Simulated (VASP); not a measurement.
Ti9Si, 10 atoms in the cell. The cell holds a slab with vacuum, 10 atoms: a = 4.579 Å, b = 5.384 Å, c = 20.801 Å, α = 90.00°, β = 90.00°, γ = 115.17°. 

```yaml
Program: VASP 6.6.1
Task: single point
Functional: PBE
Potentials_or_basis: VASP PAW PBE potentials, release 64 (Ti_sv, Si)
Cutoff: 520 eV
k_mesh: 7 × 6 × 1
Occupations: gaussian, width 0.1 eV
Spin: no spin polarisation
Dipole_correction: yes
Further_INCAR_settings: ALGO = Normal; EDIFF = 1e-06; NBANDS = 67
```

Potentials or basis: VASP PAW PBE potentials, release 64 (Ti_sv, Si).

Command:

```bash
$ cat potpaw_PBE.64/Ti_sv/POTCAR potpaw_PBE.64/Si/POTCAR > POTCAR
$ mpirun -np 1 vasp_std > vasp.out
```

Hardware: 1 thread of AMD EPYC 9R45 96-Core Processor (Zen 5), with other jobs on the host.

Task: Estimate the wall time of this run.

Result: It took 23 min on 1 thread of AMD EPYC 9R45 96-Core Processor (Zen 5), on a shared host, peak memory 0.76 GiB. Counts: scf iterations 40, k points 22.
